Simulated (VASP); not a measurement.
Here is a VASP 6.6.1 calculation.

File INCAR:

```
PREC     = Accurate       # precision mode
ENCUT    = 520            # plane-wave cutoff, eV
EDIFF    = 1E-7           # SCF threshold, eV
ISMEAR   = 0              # smearing method
SIGMA    = 0.05           # smearing width, eV
LREAL    = Auto         
LASPH    = True           # aspherical terms in the spheres
NELM     = 150            # most SCF steps
ALGO     = Normal         # electronic algorithm
ISIF     = 2              # what is computed and relaxed
LWAVE    = False          # write WAVECAR
LCHARG   = True           # write CHGCAR
ISPIN    = 2              # spin polarisation
MAGMOM   = 0 0 0 0 0 0 0 0 0 0 0 0 0 0 0 0 0 0 0 0 0 0 0 0 0 0 0 0 0 0 0 0 0 0 0 0 0 0 0 0 0 0 0 0 0 0 0 # initial moments
LORBIT   = 11             # projections on sites
LMAXMIX  = 4              # l up to which the mixer works
GGA      = PE             # functional
LELF     = True           # ELF
LVHAR    = True         
NBANDS   = 238            # bands
LUSENCCL = False
```

The input KPOINTS:

```
regular mesh
0
Gamma
  2 1 1
```

Contents of POSCAR:

```
Mo16S31
1.0
    6.3200000000     -0.0000010000      0.0000000000
    0.0000000000     10.9465600000      0.0000000000
   -1.5800000000     -0.9122130000     12.3000000000
Mo S
16 31
Direct
    0.0004049198      0.0000912962     -0.0001452661
    0.5005047137      0.0001026965      0.0005468627
    0.2504031057      0.2501023867      0.0005460894
    0.3708997047      0.1224907228      0.5017746979
    0.7506771306      0.2500950283      0.0005216760
    0.8804702448      0.1225352234      0.5017118338
    0.5006165770      0.5002655125      0.0008385671
    0.6242167984      0.3729262167      0.4954480046
    0.0005545697      0.5002355077      0.0008476687
    0.1245217575      0.3710366666      0.4972016303
    0.7506265328      0.7503485585      0.0007720894
    0.8742578787      0.6248109357      0.4962459454
    0.2504755039      0.7503589081      0.0007357699
    0.3741379152      0.6247722093      0.4961920297
    0.1256062649      0.8796213978      0.5021708053
    0.6255636072      0.8780548468      0.5013395019
    0.5933203092      0.0306923456      0.3740375834
    0.3375833843      0.2728300292      0.3707259361
    0.4684141290      0.1562954281      0.8732978935
    0.8479754699      0.2728281526      0.3705109855
    0.9686246961      0.1564655701      0.8729112647
    0.5921719464      0.5307563399      0.3682377574
    0.7185761780      0.4064907804      0.8734095367
    0.0923854086      0.5285386400      0.3697220577
    0.2185668216      0.4064449040      0.8734233135
    0.8468128243      0.7890785597      0.3735605303
    0.9685091263      0.6561869618      0.8734629794
    0.3398372274      0.7890524702      0.3735941126
    0.4685970024      0.6562099048      0.8734754263
    0.2188385166      0.9061447370      0.8729964094
    0.7181636441      0.9060462954      0.8730761760
    0.1573880105      0.0530095401      0.6291260979
    0.6576494909      0.0563013843      0.6288560797
    0.4090900986      0.3007751995      0.6249934296
    0.5326144373      0.1774306753      0.1278359231
    0.9041679266      0.3007195085      0.6249974996
    0.0325336632      0.1767278083      0.1276635108
    0.6559800838      0.5507397736      0.6229118303
    0.7825307490      0.4271689062      0.1279526042
    0.1559914210      0.5510579736      0.6225448821
    0.2825978531      0.4272188439      0.1279420057
    0.9099156285      0.8008569433      0.6267541297
    0.0326153169      0.6777620750      0.1282072388
    0.4041211878      0.8010281560      0.6266445145
    0.5325075429      0.6778096061      0.1281070741
    0.2817336949      0.9281494424      0.1279480541
    0.7833311058      0.9281344112      0.1280146351
```

Potentials or basis: VASP PAW PBE potentials, release 64 (Mo_sv, S).

The run is started by

```bash
$ cat potpaw_PBE.64/Mo_sv/POTCAR potpaw_PBE.64/S/POTCAR > POTCAR
$ mpirun -np 1 vasp_std > vasp.out
```

Question: Predict the largest force.

Answer: 0.050 eV/Å.

Question: Predict the net moment.

Answer: 0.00 μB per cell.

Question: Estimate the band gap on the k mesh.

Answer: 0.43 eV.

Question: What does it give for the pressure?

Answer: 2.0 GPa.

Forces on the atoms (eV/Å):
```
Mo   0.001  0.004  0.003
Mo   0.000  0.004  0.001
Mo  -0.001  0.004 -0.007
Mo  -0.009  0.018  0.037
Mo  -0.001  0.004 -0.006
Mo  -0.015  0.021  0.023
Mo  -0.002  0.000 -0.003
Mo  -0.009 -0.015  0.008
Mo   0.001  0.003 -0.002
Mo  -0.003  0.007  0.019
Mo  -0.001  0.001  0.002
Mo  -0.006 -0.011  0.004
Mo   0.000  0.001 -0.002
Mo   0.011  0.004  0.015
Mo   0.010 -0.044  0.022
Mo  -0.020 -0.012  0.017
S    0.011 -0.004 -0.015
S    0.007  0.013 -0.017
S    0.000 -0.003  0.012
S   -0.009  0.011  0.005
S    0.001 -0.003  0.021
S   -0.006  0.007  0.002
S   -0.003 -0.005  0.020
S    0.000  0.018  0.018
S    0.001 -0.003  0.015
S   -0.006 -0.004  0.008
S    0.000  0.000  0.021
S    0.011  0.006  0.001
S    0.000  0.002  0.019
S   -0.001 -0.001  0.015
S   -0.001 -0.001  0.014
S    0.011  0.011 -0.005
S    0.006 -0.018 -0.018
S    0.011 -0.013 -0.018
S    0.001 -0.005 -0.016
S    0.003 -0.011 -0.022
S    0.002 -0.005 -0.011
S    0.003  0.008 -0.027
S    0.001  0.000 -0.015
S   -0.002  0.003 -0.027
S    0.000  0.001 -0.010
S    0.004  0.012 -0.018
S    0.000  0.003 -0.011
S    0.000 -0.009 -0.025
S    0.000  0.000 -0.013
S   -0.001  0.000 -0.013
S    0.001 -0.001 -0.019
```

Caveat: the k points lie up to 0.58 Å⁻¹ apart.

Timing: the PBE single point behind this (47 atoms in its input) took 4.5 min of wall time on one NVIDIA H100 GPU, with one MPI rank of AMD EPYC 7R13 (Zen 3). The host and GPU were shared, so the time is rough.
